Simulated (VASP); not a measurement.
Set up this calculation in VASP 6.6.1, as the native input.

```
Task                   : single point
Functional             : PBE
Potentials or basis    : VASP PAW PBE potentials, release 64 (Ge_d, S)
Cutoff                 : 500 eV
k mesh                 : 4 × 4 × 3
Occupations            : gaussian, width 0.2 eV
Spin                   : no spin polarisation
Dipole correction      : no
Further INCAR settings : ALGO = Normal; EDIFF = 1e-06; NBANDS = 39
```

The structure of Ge4S lies in POSCAR:

```
Ge4S
1.0
    4.7207122766     -0.8966655485     -0.3497328467
   -0.1971667807      3.9804577439     -0.1213257156
    0.2402019757      1.5111552250      5.6765983486
Ge S
4 1
Direct
    0.0000000000      0.5000000000      0.0000000000
    0.6970458375      0.8865892388      0.6548502916
    0.3029541625      0.1134107612      0.3451497084
    0.0000000000      0.5000000000      0.5000000000
    0.5000000000      0.0000000000      0.0000000000
```

The cell was generated, and may not be a known phase.

The input as run:

INCAR

```
SYSTEM = Ge4S
ALGO     = Normal         ! electronic algorithm
EDIFF    = 1E-6           ! SCF threshold, eV
ENCUT    = 500            ! plane-wave cutoff, eV
GGA      = PE             ! functional
GGA_COMPAT= .False.      
ISIF     = 2              ! what is computed and relaxed
ISMEAR   = 0              ! smearing method
LASPH    = .True.         ! aspherical terms in the spheres
LCHARG   = .False.        ! write CHGCAR
LREAL    = .False.        ! projectors in reciprocal space
LWAVE    = .False.        ! write WAVECAR
NBANDS   = 39             ! bands
NELM     = 120            ! most SCF steps
PREC     = Accurate       ! precision mode
SIGMA    = 0.2            ! smearing width, eV
```

KPOINTS

```
k-points
0
Gamma
  4 4 3
  0 0 0
```

Potentials or basis: VASP PAW PBE potentials, release 64 (Ge_d, S).

Command:

```bash
$ cat potpaw_PBE.64/Ge_d/POTCAR potpaw_PBE.64/S/POTCAR > POTCAR
$ mpirun -np 1 vasp_std > vasp.out
```

It gave:

```
Pressure               : 0.2 GPa
Largest force          : 0.062 eV/Å
Band gap on the k mesh : zero (bands 31 and 32 overlap by 0.95 eV)
```

Caveat: the k points lie up to 0.41 Å⁻¹ apart, too coarse for converged energies and pressures of a metal.

Run time: 2.4 min on 1 thread of AMD EPYC (Zen 3) (shared host), peak memory 0.22 GiB.
